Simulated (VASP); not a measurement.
# In (Fd-3m) in VASP: single point with PBE

Aim: the single point of In with PBE.

Program: VASP 6.6.1. These are calculated values, not measurements. Logs are shortened: lines on timing, memory, paths and dates and some standing lists are left out, and cuts for length are marked.

**1. The cell of the first run**

Symmetry: Fd-3m, No. 227, cubic system. Conventional cell: a = 6.225 Å, b = 6.225 Å, c = 6.225 Å, α = 90.00°, β = 90.00°, γ = 90.00°. In (site symmetry -43m) has 4 In at 2.70 Å within 3.6 Å.

This isn't the form of In at room conditions, which is tetragonal.

**2. Single point, PBE**

INCAR reads:

```
SYSTEM = In
  PREC = Accurate
  ENCUT = 520
  EDIFF = 1E-6
  ISMEAR = 0
  SIGMA = 0.1
  LREAL = .False.
  LASPH = .True.
  NELM = 100
  ALGO = Normal
  ISIF = 2
  LWAVE = .False.
  LCHARG = .False.
  GGA = PE
  NBANDS = 20
```

KPOINTS reads:

```
regular mesh
0
Gamma
  6 6 6
  0 0 0
```

POSCAR reads:

```
In
1.0
    0.0000000000      3.1124791717      3.1124791717
    3.1124791717      0.0000000000      3.1124791717
    3.1124791717      3.1124791717      0.0000000000
In
2
Direct
    0.5000000000      0.5000000000      0.5000000000
    0.7500000000      0.7500000000      0.7500000000
```

Potentials or basis: VASP PAW PBE potentials, release 64 (In_d).

Started as:

```
> cat potpaw_PBE.64/In_d/POTCAR > POTCAR
> mpirun -np 1 vasp_std > vasp.out
```

OUTCAR:

```text
SYSTEM = In
   PREC = Accurate
   ENCUT = 520
   EDIFF = 1E-6
   ISMEAR = 0
   LREAL = .False.
   LASPH = .True.
   NELM = 100
   ISIF = 2
   GGA = PE

 ion  position               nearest neighbor table
   1  0.500  0.500  0.500-   2 2.70   2 2.70   2 2.70   2 2.70
   2  0.750  0.750  0.750-   1 2.70   1 2.70   1 2.70   1 2.70

  LATTYP: Found a face centered cubic cell.
 ALAT       =     6.2249583434

  Lattice vectors:

 A1 = (   0.0000000000,   3.1124791717,   3.1124791717)
 A2 = (   3.1124791717,   0.0000000000,   3.1124791717)
 A3 = (   3.1124791717,   3.1124791717,   0.0000000000)

Analysis of symmetry for initial positions (statically):
=====================================================================
 Subroutine PRICEL returns:
 Original cell was already a primitive cell.

 Routine SETGRP: Setting up the symmetry group for a
 face centered cubic supercell.

 Subroutine GETGRP returns: Found 48 space group operations
 (whereof 24 operations were pure point group operations)
 out of a pool of 48 trial point group operations.

The static configuration has the point symmetry T_d .
 The point group associated with its full space group is O_h .

Analysis of symmetry for dynamics (positions and initial velocities):
=====================================================================
 Subroutine PRICEL returns:
 Original cell was already a primitive cell.

 Routine SETGRP: Setting up the symmetry group for a
 face centered cubic supercell.

 Subroutine GETGRP returns: Found 48 space group operations
 (whereof 24 operations were pure point group operations)
 out of a pool of 48 trial point group operations.

The dynamic configuration has the point symmetry T_d .
 The point group associated with its full space group is O_h .

 Subroutine INISYM returns: Found 48 space group operations
 (whereof 24 operations are pure point group operations),
 and found     1 'primitive' translations

----------------------------------------------------------------------------------------

                                     Primitive cell

  volume of cell :      60.3044

  direct lattice vectors                    reciprocal lattice vectors
     0.000000000  3.112479172  3.112479172    -0.160643645  0.160643645  0.160643645
     3.112479172  0.000000000  3.112479172     0.160643645 -0.160643645  0.160643645
     3.112479172  3.112479172  0.000000000     0.160643645  0.160643645 -0.160643645

  length of vectors
     4.401710257  4.401710257  4.401710257     0.278242956  0.278242956  0.278242956

  position of ions in fractional coordinates (direct lattice)
     0.500000000  0.500000000  0.500000000
     0.750000000  0.750000000  0.750000000

  ion indices of the primitive-cell ions
   primitive index   ion index
                 1           1
                 2           2

----------------------------------------------------------------------------------------

 KPOINTS: regular mesh

Automatic generation of k-mesh.
 Grid dimensions read from file:
 generate k-points for:    6    6    6

 Generating k-lattice:

  Cartesian coordinates                     Fractional coordinates (reciprocal lattice)
    -0.026773941  0.026773941  0.026773941     0.166666667  0.000000000  0.000000000
     0.026773941 -0.026773941  0.026773941     0.000000000  0.166666667  0.000000000
     0.026773941  0.026773941 -0.026773941     0.000000000  0.000000000  0.166666667

  Length of vectors
     0.046373826  0.046373826  0.046373826

  Shift w.r.t. Gamma in fractional coordinates (k-lattice)
     0.000000000  0.000000000  0.000000000

 Subroutine IBZKPT returns following result:
 ===========================================

 Found     16 irreducible k-points:

 Following reciprocal coordinates:
            Coordinates               Weight
  0.000000  0.000000  0.000000      1.000000
  0.166667  0.000000  0.000000      8.000000
  0.333333  0.000000  0.000000      8.000000
  0.500000  0.000000  0.000000      4.000000
  0.166667  0.166667  0.000000      6.000000
  0.333333  0.166667  0.000000     24.000000
[... 8 lines left out ...]
 -0.333333  0.333333  0.166667     24.000000
 -0.333333  0.500000  0.166667     12.000000
   k-points           NKPTS =     16   k-points in BZ     NKDIM =     16   number of bands    NBANDS=     20
   number of dos      NEDOS =    301   number of ions     NIONS =      2
   total plane-waves  NPLWV =  46656
   dimension x,y,z NGX =    36 NGY =   36 NGZ =   36
   dimension x,y,z NGXF=    72 NGYF=   72 NGZF=   72
   ions per type =               2
   NGX,Y,Z   is equivalent  to a cutoff of  13.60, 13.60, 13.60 a.u.
   NGXF,Y,Z  is equivalent  to a cutoff of  27.19, 27.19, 27.19 a.u.
 SYSTEM =  In
   PREC   = accura    normal or accurate (medium, high low for compatibility)
   ISTART =      0    job   : 0-new  1-cont  2-samecut
   ICHARG =      2    charge: 1-file 2-atom 10-const
   ISPIN  =      1    spin polarized calculation?
   LNONCOLLINEAR =      F non collinear calculations
   LSORBIT =      F    spin-orbit coupling
   LASPH  =      T    aspherical Exc in radial PAW
   ENCUT  =  520.0 eV  38.22 Ry    6.18 a.u.   8.18  8.18  8.18*2*pi/ulx,y,z
   NELM   =    100;   NELMIN=  2; NELMDL= -5     # of ELM steps
   EDIFF  = 0.1E-05   stopping-criterion for ELM
   LREAL  =      F    real-space projection
   EDIFFG = 0.1E-04   stopping-criterion for IOM
   NSW    =      0    number of steps for IOM
   IBRION =     -1    ionic relax: 0-MD 1-quasi-New 2-CG
   NFREE  =      0    steps in history (QN), initial steepest desc. (CG)
   ISIF   =      2    stress and relaxation
   ISYM   =      2    0-nonsym 1-usesym 2-fastsym
   POTIM  = 0.5000    time-step for ionic-motion
   TEBEG  =    0.0;   TEEND  =   0.0 temperature during run
   PSTRESS=    0.0 pullay stress
   NELECT =      26.0000    total number of electrons
   NUPDOWN=      -1.0000    fix difference up-down
   EMIN   =  10.00;   EMAX   =-10.00  energy-range for DOS
   EFERMI =   0.00;   METHOD = LEGACY
   ISMEAR =     0;   SIGMA  =   0.10  broadening in eV -4-tet -1-fermi 0-gaus
   EFERMI_NEDOS =   21; number of points for ismear=-14 and -15
   IALGO  =     38    algorithm
   IMIX   =      4    mixing-type and parameters
     AMIX     =   0.40;   BMIX     =  1.00
     AMIX_MAG =   1.60;   BMIX_MAG =  1.00
  volume/ion in A,a.u.               =      30.15       203.48
  Fermi-wavevector in a.u.,A,eV,Ry     =   1.236753  2.337124 20.810886  1.529557
  Thomas-Fermi vector in A             =   2.371348
   LORBIT       =      0    0 simple, 1 ext, 2 COOP (PROOUT), +10 PAW based schemes
   GGA     = PE    functional components
   LHFCALC =     F    Hartree Fock is set to
   AEXX    =    0.0000 exact exchange contribution
   IVDW    =     0    specifies the selected vdW correction
   LEPSILON=     F    determine dielectric tensor
   LRPA    =     F    only Hartree local field effects (RPA)
 non-spin polarized calculation
 Gauss-broadening in eV      SIGMA  =   0.10
  energy-cutoff  :      520.00
  volume of cell :       60.30
 maximum number of plane-waves:      1640
 NGX is ok and might be reduce to    36

 number of electron      25.9999996 magnetization

 Free energy of the ion-electron system (eV)
  ---------------------------------------------------
  ext. energy  EPLUGINS =         0.00000000
  ---------------------------------------------------
  free energy    TOTEN  =        -4.05397063 eV

  energy without entropy =       -4.04597812  energy(sigma->0) =       -4.04997437

 E-fermi :   5.5588     XC(G=0):  -9.3040

 val. band max:        5.5388751390   @ k =  -0.1667   0.1667   0.0000
 cond. band min:       5.6474424049   @ k =   0.5000   0.3333   0.1667
 fundamental gap:      0.1085672658
 Fermi energy:         5.5588181815

 k-point     1 :       0.0000    0.0000    0.0000
  band No.  band energies     occupation
      1      -9.3835      2.00000
      2      -9.3835      2.00000
      3      -9.3835      2.00000
      4      -9.2933      2.00000
      5      -9.2933      2.00000
      6      -8.6343      2.00000
[... 12 lines left out ...]
     19      12.2285      0.00000
     20      15.2569      0.00000

 k-point     2 :       0.1667    0.0000    0.0000
  band No.  band energies     occupation
      1      -9.4235      2.00000
      2      -9.4235      2.00000
      3      -9.3742      2.00000
      4      -9.2329      2.00000
      5      -9.2329      2.00000
      6      -8.6675      2.00000
[... 12 lines left out ...]
     19      13.5038      0.00000
     20      14.2972      0.00000

 k-point     3 :       0.3333    0.0000    0.0000
  band No.  band energies     occupation
      1      -9.4497      2.00000
      2      -9.4497      2.00000
      3      -9.3556      2.00000
      4      -9.1765      2.00000
      5      -9.1765      2.00000
      6      -8.7005      2.00000
[... 12 lines left out ...]
     19      14.6204      0.00000
     20      15.0442      0.00000

 k-point     4 :       0.5000    0.0000    0.0000
  band No.  band energies     occupation
      1      -9.4524      2.00000
      2      -9.4524      2.00000
      3      -9.3464      2.00000
      4      -9.1655      2.00000
      5      -9.1655      2.00000
      6      -8.7230      2.00000
[... 12 lines left out ...]
     19      16.6876      0.00000
     20      16.6943      0.00000

 k-point     5 :       0.1667    0.1667    0.0000
  band No.  band energies     occupation
      1      -9.4302      2.00000
      2      -9.4091      2.00000
      3      -9.4091      2.00000
      4      -9.2406      2.00000
      5      -9.1654      2.00000
      6      -8.7961      2.00000
[... 12 lines left out ...]
     19      13.4590      0.00000
     20      14.2251      0.00000

 k-point     6 :       0.3333    0.1667    0.0000
  band No.  band energies     occupation
      1      -9.4784      2.00000
      2      -9.4379      2.00000
      3      -9.3688      2.00000
      4      -9.1744      2.00000
      5      -9.0852      2.00000
      6      -8.8798      2.00000
[... 12 lines left out ...]
     19      14.9471      0.00000
     20      15.7677      0.00000

 k-point     7 :       0.5000    0.1667    0.0000
  band No.  band energies     occupation
      1      -9.5082      2.00000
      2      -9.4624      2.00000
      3      -9.3021      2.00000
      4      -9.1159      2.00000
      5      -9.0909      2.00000
      6      -8.8578      2.00000
[... 12 lines left out ...]
     19      14.7902      0.00000
     20      16.8719      0.00000

 k-point     8 :      -0.3333    0.1667    0.0000
  band No.  band energies     occupation
      1      -9.4953      2.00000
      2      -9.4795      2.00000
      3      -9.2832      2.00000
      4      -9.1589      2.00000
      5      -9.0857      2.00000
      6      -8.7879      2.00000
[... 12 lines left out ...]
     19      14.5809      0.00000
     20      15.0028      0.00000

 k-point     9 :      -0.1667    0.1667    0.0000
  band No.  band energies     occupation
      1      -9.4687      2.00000
      2      -9.4443      2.00000
      3      -9.3444      2.00000
      4      -9.2079      2.00000
      5      -9.1417      2.00000
      6      -8.7568      2.00000
[... 12 lines left out ...]
     19      13.5108      0.00000
     20      15.0954      0.00000

 k-point    10 :       0.3333    0.3333    0.0000
  band No.  band energies     occupation
      1      -9.4544      2.00000
      2      -9.4544      2.00000
      3      -9.4061      2.00000
      4      -9.0975      2.00000
      5      -9.0481      2.00000
      6      -8.9539      2.00000
[... 12 lines left out ...]
     19      16.0920      0.00000
     20      17.2464      0.00000

 k-point    11 :       0.5000    0.3333    0.0000
  band No.  band energies     occupation
      1      -9.5142      2.00000
      2      -9.4728      2.00000
      3      -9.3019      2.00000
      4      -9.1029      2.00000
      5      -9.0110      2.00000
      6      -8.8915      2.00000
[... 12 lines left out ...]
     19      17.2484      0.00000
     20      17.4444      0.00000

 k-point    12 :      -0.3333    0.3333    0.0000
  band No.  band energies     occupation
      1      -9.5409      2.00000
      2      -9.4861      2.00000
      3      -9.2496      2.00000
      4      -9.0120      2.00000
      5      -8.9762      2.00000
      6      -8.9661      2.00000
[... 12 lines left out ...]
     19      14.3107      0.00000
     20      15.0770      0.00000

 k-point    13 :       0.5000    0.5000    0.0000
  band No.  band energies     occupation
      1      -9.4748      2.00000
      2      -9.4748      2.00000
      3      -9.2718      2.00000
      4      -9.2718      2.00000
      5      -8.9041      2.00000
      6      -8.9041      2.00000
[... 12 lines left out ...]
     19      18.5479      0.00000
     20      18.5687      0.00000

 k-point    14 :       0.5000    0.3333    0.1667
  band No.  band energies     occupation
      1      -9.4992      2.00000
      2      -9.4961      2.00000
      3      -9.2859      2.00000
      4      -9.1091      2.00000
      5      -8.9923      2.00000
      6      -8.9688      2.00000
[... 12 lines left out ...]
     19      15.7687      0.00000
     20      16.3342      0.00000

 k-point    15 :      -0.3333    0.3333    0.1667
  band No.  band energies     occupation
      1      -9.5329      2.00000
      2      -9.5009      2.00000
      3      -9.2229      2.00000
      4      -9.0553      2.00000
      5      -8.9735      2.00000
      6      -8.9690      2.00000
[... 12 lines left out ...]
     19      15.1143      0.00000
     20      17.1176      0.00000

 k-point    16 :      -0.3333    0.5000    0.1667
  band No.  band energies     occupation
      1      -9.5174      2.00000
      2      -9.5174      2.00000
      3      -9.1666      2.00000
      4      -9.1666      2.00000
      5      -8.9235      2.00000
      6      -8.9235      2.00000
[... 12 lines left out ...]
     19      18.0465      0.00000
     20      18.0465      0.00000

------------------------ aborting loop because EDIFF is reached ----------------------------------------

  FORCE on cell =-STRESS in cart. coord.  units (eV):
  Direction    XX          YY          ZZ          XY          YZ          ZX
  --------------------------------------------------------------------------------------
  -------------------------------------------------------------------------------------
  Total        3.5020906      3.5020906      3.5020906      0.0000000      0.0000000      0.0000000
  in kB       93.0440500     93.0440500     93.0440500      0.0000000      0.0000000      0.0000000
  external PRESSURE =      93.0440500 kB  Pullay stress =       0.0000000 kB

 VOLUME and BASIS-vectors are now :
 -----------------------------------------------------------------------------
  energy-cutoff  :      520.00
  volume of cell :       60.30
      direct lattice vectors                 reciprocal lattice vectors
     0.000000000  3.112479172  3.112479172    -0.160643645  0.160643645  0.160643645
     3.112479172  0.000000000  3.112479172     0.160643645 -0.160643645  0.160643645
     3.112479172  3.112479172  0.000000000     0.160643645  0.160643645 -0.160643645

 POSITION                                       TOTAL-FORCE (eV/Angst)
 -----------------------------------------------------------------------------------
      3.11248      3.11248      3.11248        -0.000000     -0.000000     -0.000000
      4.66872      4.66872      4.66872         0.000000      0.000000      0.000000
 -----------------------------------------------------------------------------------
    total drift:                                0.000000      0.000000      0.000000

  FREE ENERGIE OF THE ION-ELECTRON SYSTEM (eV)
  ---------------------------------------------------
  free  energy   TOTEN  =        -4.0539706285 eV

  energy  without entropy=       -4.0459781184  energy(sigma->0) =       -4.04997437
```

Wall time 11 s (1 thread of AMD EPYC 9R45 (Zen 5), shared host); peak memory 0.16 GiB.

What came out:

* Free energy: -4.0540 eV
* Pressure: 9.3 GPa
* Band gap on the k mesh: zero (bands 13 and 14 overlap by 4.27 eV)

Levels at points of the mesh, in eV from the Fermi level:
| k point | band 11 | band 12 | band 13 | band 14 | band 15 | band 16 |
| --- | --- | --- | --- | --- | --- | --- |
| (0.00, 0.00, 0.00) | -8.96 | 2.96 | 2.96 | 2.96 | 4.02 | 4.55 |
| (0.50, 0.00, 0.00) | -6.74 | -4.43 | 1.28 | 1.28 | 3.23 | 5.49 |
| (0.50, 0.50, 0.00) | -5.12 | -5.12 | -0.60 | -0.60 | 2.73 | 2.73 |

Caveat: the cell stands under pressure; spin-orbit coupling is left out, which moves the levels of the heavy elements.

The gap in the log of VASP goes by the Fermi energy; the results here count the filled bands.